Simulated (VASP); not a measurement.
# Te2W in VASP: further runs, part 2 of 2

VASP 6.6.1. Earlier steps stand in the parts before.

## (3) Single point, PBE+D3(BJ)

File INCAR:

```
PREC = Accurate ; ENCUT = 400
EDIFF = 1E-6 ; ISMEAR = 0
SIGMA = 0.02 ; LREAL = False
LASPH = True ; NELM = 120
ALGO = Normal ; ISIF = 2
LWAVE = False ; LCHARG = False
LDIPOL = True ; IDIPOL = 3
DIPOL = 0.5 0.5 0.500 ; GGA = PE
IVDW = 12 ; NBANDS = 20
GGA_COMPAT = False ; NELMDL = -8
```

File KPOINTS:

```
Automatic mesh
0
Gamma
  9 9 1
```

File POSCAR:

```
Te2W
1.0
    3.5100976923      0.0000000000      0.0000000000
   -1.7550488462      3.0398337713      0.0000000000
    0.0000000000      0.0000000000     32.0000000000
W Te
1 2
Direct
    0.0000000000      0.0000000000      0.5000000000
    0.3333333333      0.6666666667      0.5569970934
    0.3333333333      0.6666666667      0.4430029066
```

Potentials or basis: VASP PAW PBE potentials, release 64 (W_sv, Te).

Launch:

```console
$ cat potpaw_PBE.64/W_sv/POTCAR potpaw_PBE.64/Te/POTCAR > POTCAR
$ mpirun -np 1 vasp_std > vasp.out
```

OUTCAR:

```text
PREC = Accurate
   ENCUT = 400
   EDIFF = 1E-6
   ISMEAR = 0
   LREAL = False
   LASPH = True
   NELM = 120
   ISIF = 2
   GGA = PE
   IVDW = 12
   NELMDL = -8
 IVDW          = 12

 ion  position               nearest neighbor table
   1  0.000  0.000  0.500-   2 2.73   3 2.73   2 2.73   3 2.73   2 2.73   3 2.73
   2  0.333  0.667  0.557-   1 2.73   1 2.73   1 2.73   3 3.65
   3  0.333  0.667  0.443-   1 2.73   1 2.73   1 2.73   2 3.65

  LATTYP: Found a hexagonal cell.
 ALAT       =     3.5100976923
 C/A-ratio  =     9.1165553797

  Lattice vectors:

 A1 = (   3.5100976923,   0.0000000000,   0.0000000000)
 A2 = (  -1.7550488462,   3.0398337713,   0.0000000000)
 A3 = (   0.0000000000,   0.0000000000,  32.0000000000)

Analysis of symmetry for initial positions (statically):
=====================================================================
 Subroutine PRICEL returns:
 Original cell was already a primitive cell.

 Routine SETGRP: Setting up the symmetry group for a
 hexagonal supercell.

 Subroutine GETGRP returns: Found 12 space group operations
 (whereof 12 operations were pure point group operations)
 out of a pool of 24 trial point group operations.

The static configuration has the point symmetry D_3h.

[... 159 lines left out ...]
 Fermi energy:        -1.7143358045

 k-point     1 :       0.0000    0.0000    0.0000
  band No.  band energies     occupation
      1     -75.8053      2.00000
      2     -40.0372      2.00000
      3     -39.9695      2.00000
      4     -39.9695      2.00000
      5     -15.0261      2.00000
      6     -13.8657      2.00000
[... 265 lines left out ...]
     19       3.1095      0.00000
     20       5.1463      0.00000

------------------------ aborting loop because EDIFF is reached ----------------------------------------

 vacuum level on the upper side and lower side of the slab       (xc-potential included)        -0.006        -0.006

 Edisp (eV)   -1.16577

 E8    (eV) :    -0.5826

  FORCE on cell =-STRESS in cart. coord.  units (eV):
  Direction    XX          YY          ZZ          XY          YZ          ZX
  --------------------------------------------------------------------------------------
  -------------------------------------------------------------------------------------
  Total      -0.00917    -0.00917     0.04362     0.00000    -0.00000    -0.00000
  in kB      -0.04302    -0.04302     0.20467     0.00000    -0.00000    -0.00000
  external pressure =        0.04 kB  Pullay stress =        0.00 kB

 VOLUME and BASIS-vectors are now :
 -----------------------------------------------------------------------------
  energy-cutoff  :      400.00
  volume of cell :      341.44
      direct lattice vectors                 reciprocal lattice vectors
     3.510097692  0.000000000  0.000000000     0.284892356  0.164482678  0.000000000
    -1.755048846  3.039833771  0.000000000     0.000000000  0.328965356  0.000000000
     0.000000000  0.000000000 32.000000000     0.000000000  0.000000000  0.031250000

 POSITION                                       TOTAL-FORCE (eV/Angst)
 -----------------------------------------------------------------------------------
      0.00000      0.00000     16.00000        -0.000000      0.000000      0.000000
     -0.00000      2.02656     17.82391         0.000000     -0.000000      0.017373
     -0.00000      2.02656     14.17609         0.000000      0.000000     -0.017373
 -----------------------------------------------------------------------------------
    total drift:                                0.000000     -0.000000     -0.000000

  FREE ENERGIE OF THE ION-ELECTRON SYSTEM (eV)
  ---------------------------------------------------
  free  energy   TOTEN  =       -20.5856700622 eV

  energy  without entropy=      -20.5856700622  energy(sigma->0) =      -20.58567006

 vacuum level on the upper side and lower side of the slab         2.760         2.760
```

stdout:

```text
POSCAR found type information on POSCAR W Te
 POSCAR found :  2 types and       3 ions
 scaLAPACK will be used
 LDA part: xc-table for (Slater+PW92), standard interpolation
 POSCAR, INCAR and KPOINTS ok, starting setup
 FFT: planning ... GRIDC
 FFT: planning ... GRID_SOFT
 FFT: planning ... GRID
 WAVECAR not read
 entering main loop
```

Run time: 76 s. Hardware: 1 thread of Intel Xeon 8481C, shared host; peak memory 0.35 GiB.

What came out:

* Free energy: -20.5857 eV
* Largest force: 0.017 eV/Å
* Band gap on the k mesh: 1.19 eV
* Dispersion energy per atom: -0.389 eV

Forces in eV/Å, atoms in the order of the input:
```
W    0.000  0.000  0.000
Te   0.000  0.000  0.017
Te   0.000  0.000 -0.017
```

Levels at points of the mesh, in eV from the valence-band top:
| k point | band 11 | band 12 | band 13 | band 14 | band 15 | band 16 |
| --- | --- | --- | --- | --- | --- | --- |
| (0.00, 0.00, 0.00) | -0.84 | -0.84 | -0.63 | 3.19 | 3.19 | 3.46 |

Caveat: spin-orbit coupling is left out, which moves the levels of the heavy elements.

## (4) Single point, PBE+D3(BJ)

File INCAR:

```
SYSTEM = Te2W
  PREC = Accurate
  ENCUT = 400
  EDIFF = 1E-6
  ISMEAR = 0
  SIGMA = 0.1
  LREAL = .FALSE.
  LASPH = .TRUE.
  NELM = 120
  ALGO = Normal
  ISIF = 2
  LWAVE = .FALSE.
  LCHARG = .FALSE.
  LDIPOL = .TRUE.
  IDIPOL = 3
  DIPOL = 0.5 0.5 0.500
  GGA = PE
  IVDW = 12
  NBANDS = 20
  GGA_COMPAT = .FALSE.
  NELMDL = -8
```

File KPOINTS:

```
regular mesh
0
G
  6 6 1
  0 0 0
```

POSCAR is that of step 3.

Potentials or basis: VASP PAW PBE potentials, release 64 (W_sv, Te).

Launch:

```console
$ cat potpaw_PBE.64/W_sv/POTCAR potpaw_PBE.64/Te/POTCAR > POTCAR
$ mpirun -np 1 vasp_std > vasp.out
```

OUTCAR:

```text
SYSTEM = Te2W
   PREC = Accurate
   ENCUT = 400
   EDIFF = 1E-6
   ISMEAR = 0
   LREAL = .FALSE.
   LASPH = .TRUE.
   NELM = 120
   ISIF = 2
   GGA = PE
   IVDW = 12
   NELMDL = -8
 IVDW          = 12

 ion  position               nearest neighbor table
   1  0.000  0.000  0.500-   2 2.73   3 2.73   2 2.73   3 2.73   2 2.73   3 2.73
   2  0.333  0.667  0.557-   1 2.73   1 2.73   1 2.73   3 3.65
   3  0.333  0.667  0.443-   1 2.73   1 2.73   1 2.73   2 3.65

  LATTYP: Found a hexagonal cell.
 ALAT       =     3.5100976923
 C/A-ratio  =     9.1165553797

  Lattice vectors:

 A1 = (   3.5100976923,   0.0000000000,   0.0000000000)
 A2 = (  -1.7550488462,   3.0398337713,   0.0000000000)
 A3 = (   0.0000000000,   0.0000000000,  32.0000000000)

Analysis of symmetry for initial positions (statically):
=====================================================================
 Subroutine PRICEL returns:
 Original cell was already a primitive cell.

 Routine SETGRP: Setting up the symmetry group for a
 hexagonal supercell.

 Subroutine GETGRP returns: Found 12 space group operations
 (whereof 12 operations were pure point group operations)
 out of a pool of 24 trial point group operations.

The static configuration has the point symmetry D_3h.

Analysis of symmetry for dynamics (positions and initial velocities):
=====================================================================
 Subroutine PRICEL returns:
 Original cell was already a primitive cell.

 Routine SETGRP: Setting up the symmetry group for a
 hexagonal supercell.

 Subroutine GETGRP returns: Found 12 space group operations
 (whereof 12 operations were pure point group operations)
 out of a pool of 24 trial point group operations.

The dynamic configuration has the point symmetry D_3h.

 Subroutine INISYM returns: Found 12 space group operations
 (whereof 12 operations are pure point group operations),
 and found     1 'primitive' translations

----------------------------------------------------------------------------------------

                                     Primitive cell

  volume of cell :     341.4436

  direct lattice vectors                    reciprocal lattice vectors
     3.510097692  0.000000000  0.000000000     0.284892356  0.164482678  0.000000000
    -1.755048846  3.039833771  0.000000000     0.000000000  0.328965356  0.000000000
     0.000000000  0.000000000 32.000000000     0.000000000  0.000000000  0.031250000

  length of vectors
     3.510097692  3.510097692 32.000000000     0.328965356  0.328965356  0.031250000

  position of ions in fractional coordinates (direct lattice)
     0.000000000  0.000000000  0.500000000
     0.333333333  0.666666667  0.556997093
     0.333333333  0.666666667  0.443002907

  ion indices of the primitive-cell ions
   primitive index   ion index
                 1           1
                 2           2
                 3           3

----------------------------------------------------------------------------------------

 KPOINTS: regular mesh

Automatic generation of k-mesh.
 Grid dimensions read from file:
 generate k-points for:    6    6    1

 Generating k-lattice:

  Cartesian coordinates                     Fractional coordinates (reciprocal lattice)
     0.047482059  0.027413780  0.000000000     0.166666667  0.000000000  0.000000000
     0.000000000  0.054827559  0.000000000     0.000000000  0.166666667  0.000000000
     0.000000000  0.000000000  0.031250000     0.000000000  0.000000000  1.000000000

  Length of vectors
     0.054827559  0.054827559  0.031250000

  Shift w.r.t. Gamma in fractional coordinates (k-lattice)
     0.000000000  0.000000000  0.000000000

 Subroutine IBZKPT returns following result:
 ===========================================

 Found      7 irreducible k-points:

 Following reciprocal coordinates:
            Coordinates               Weight
  0.000000  0.000000  0.000000      1.000000
  0.166667  0.000000  0.000000      6.000000
  0.333333  0.000000  0.000000      6.000000
  0.500000  0.000000  0.000000      3.000000
  0.166667  0.166667  0.000000      6.000000
  0.333333  0.166667  0.000000     12.000000
  0.333333  0.333333  0.000000      2.000000
   k-points           NKPTS =      7   k-points in BZ     NKDIM =      7   number of bands    NBANDS=     20
   number of dos      NEDOS =    301   number of ions     NIONS =      3
   total plane-waves  NPLWV = 120960
   dimension x,y,z NGX =    24 NGY =   24 NGZ =  210
   dimension x,y,z NGXF=    48 NGYF=   48 NGZF=  420
   ions per type =               1   2
   NGX,Y,Z   is equivalent  to a cutoff of  11.37, 11.37, 10.91 a.u.
   NGXF,Y,Z  is equivalent  to a cutoff of  22.73, 22.73, 21.82 a.u.
 SYSTEM =  Te2W
   PREC   = accura    normal or accurate (medium, high low for compatibility)
   ISTART =      0    job   : 0-new  1-cont  2-samecut
   ICHARG =      2    charge: 1-file 2-atom 10-const
   ISPIN  =      1    spin polarized calculation?
   LNONCOLLINEAR =      F non collinear calculations
   LSORBIT =      F    spin-orbit coupling
   LASPH  =      T    aspherical Exc in radial PAW
   ENCUT  =  400.0 eV  29.40 Ry    5.42 a.u.   5.72  5.72 52.18*2*pi/ulx,y,z
   NELM   =    120;   NELMIN=  2; NELMDL= -8     # of ELM steps
   EDIFF  = 0.1E-05   stopping-criterion for ELM
   LREAL  =      F    real-space projection
   EDIFFG = 0.1E-04   stopping-criterion for IOM
   NSW    =      0    number of steps for IOM
   IBRION =     -1    ionic relax: 0-MD 1-quasi-New 2-CG
   NFREE  =      0    steps in history (QN), initial steepest desc. (CG)
   ISIF   =      2    stress and relaxation
   ISYM   =      2    0-nonsym 1-usesym 2-fastsym
   POTIM  = 0.5000    time-step for ionic-motion
   TEBEG  =    0.0;   TEEND  =   0.0 temperature during run
   PSTRESS=    0.0 pullay stress
   NELECT =      26.0000    total number of electrons
   NUPDOWN=      -1.0000    fix difference up-down
   EMIN   =  10.00;   EMAX   =-10.00  energy-range for DOS
   EFERMI =   0.00;   METHOD = LEGACY
   ISMEAR =     0;   SIGMA  =   0.10  broadening in eV -4-tet -1-fermi 0-gaus
   EFERMI_NEDOS =   21; number of points for ismear=-14 and -15
   IALGO  =     38    algorithm
   IMIX   =      4    mixing-type and parameters
     AMIX     =   0.40;   BMIX     =  1.00
     AMIX_MAG =   1.60;   BMIX_MAG =  1.00
  volume/ion in A,a.u.               =     113.81       768.06
  Fermi-wavevector in a.u.,A,eV,Ry     =   0.693894  1.311269  6.551048  0.481488
  Thomas-Fermi vector in A             =   1.776235
   LORBIT       =      0    0 simple, 1 ext, 2 COOP (PROOUT), +10 PAW based schemes
   GGA     = PE    functional components
   LHFCALC =     F    Hartree Fock is set to
   AEXX    =    0.0000 exact exchange contribution
   IVDW    =    12    specifies the selected vdW correction
   LEPSILON=     F    determine dielectric tensor
   LRPA    =     F    only Hartree local field effects (RPA)
 non-spin polarized calculation
 Gauss-broadening in eV      SIGMA  =   0.10
  energy-cutoff  :      400.00
  volume of cell :      341.44
 maximum number of plane-waves:      6244
 NGX is ok and might be reduce to    24
   NGX = 11   NGY = 11   NGZ =105

 dipolmoment           0.000000      0.000000      0.000000 electrons x Angstroem

 number of electron      26.0000001 magnetization

 dipolmoment           0.000000      0.000000     -0.000000 electrons x Angstroem

 Free energy of the ion-electron system (eV)
  ---------------------------------------------------
  ext. energy  EPLUGINS =         0.00000000
  ---------------------------------------------------
  free energy    TOTEN  =       -19.41658274 eV

  energy without entropy =      -19.41658274  energy(sigma->0) =      -19.41658274

 E-fermi :  -1.4545     XC(G=0):  -2.6878

 val. band max:       -1.8855077730   @ k =   0.3333   0.3333   0.0000
 cond. band min:      -0.6952860830   @ k =   0.3333   0.3333   0.0000
 fundamental gap:      1.1902216900
 Fermi energy:        -1.4544719083

 k-point     1 :       0.0000    0.0000    0.0000
  band No.  band energies     occupation
      1     -75.8031      2.00000
      2     -40.0383      2.00000
      3     -39.9660      2.00000
      4     -39.9660      2.00000
      5     -15.0262      2.00000
      6     -13.8659      2.00000
[... 150 lines left out ...]
     19       3.1106      0.00000
     20       5.1463      0.00000

------------------------ aborting loop because EDIFF is reached ----------------------------------------

 vacuum level on the upper side and lower side of the slab       (xc-potential included)        -0.006        -0.006

 Edisp (eV)   -1.16577

 E8    (eV) :    -0.5826

  FORCE on cell =-STRESS in cart. coord.  units (eV):
  Direction    XX          YY          ZZ          XY          YZ          ZX
  --------------------------------------------------------------------------------------
  -------------------------------------------------------------------------------------
  Total      -0.00803    -0.00803     0.04924     0.00000     0.00000    -0.00000
  in kB      -0.03769    -0.03769     0.23106     0.00000     0.00000    -0.00000
  external pressure =        0.05 kB  Pullay stress =        0.00 kB

 VOLUME and BASIS-vectors are now :
 -----------------------------------------------------------------------------
  energy-cutoff  :      400.00
  volume of cell :      341.44
      direct lattice vectors                 reciprocal lattice vectors
     3.510097692  0.000000000  0.000000000     0.284892356  0.164482678  0.000000000
    -1.755048846  3.039833771  0.000000000     0.000000000  0.328965356  0.000000000
     0.000000000  0.000000000 32.000000000     0.000000000  0.000000000  0.031250000

 POSITION                                       TOTAL-FORCE (eV/Angst)
 -----------------------------------------------------------------------------------
      0.00000      0.00000     16.00000        -0.000000      0.000000      0.000000
     -0.00000      2.02656     17.82391         0.000000      0.000000      0.019137
     -0.00000      2.02656     14.17609         0.000000     -0.000000     -0.019137
 -----------------------------------------------------------------------------------
    total drift:                                0.000000     -0.000000     -0.000000

  FREE ENERGIE OF THE ION-ELECTRON SYSTEM (eV)
  ---------------------------------------------------
  free  energy   TOTEN  =       -20.5823505692 eV

  energy  without entropy=      -20.5823505692  energy(sigma->0) =      -20.58235057

 vacuum level on the upper side and lower side of the slab         2.760         2.760
```

It took 67 s on 1 thread of Intel Xeon (Emerald Rapids), shared host; peak memory 0.33 GiB.

Results:

| Property | Result |
| --- | --- |
| Free energy | -20.5824 eV |
| Largest force | 0.019 eV/Å |
| Band gap on the k mesh | 1.19 eV |
| Dispersion energy per atom | -0.389 eV |

Forces in eV/Å, atoms in the order of the input:
```
W    0.000  0.000  0.000
Te   0.000  0.000  0.019
Te   0.000  0.000 -0.019
```

Caveat: spin-orbit coupling is left out, which moves the levels of the heavy elements.
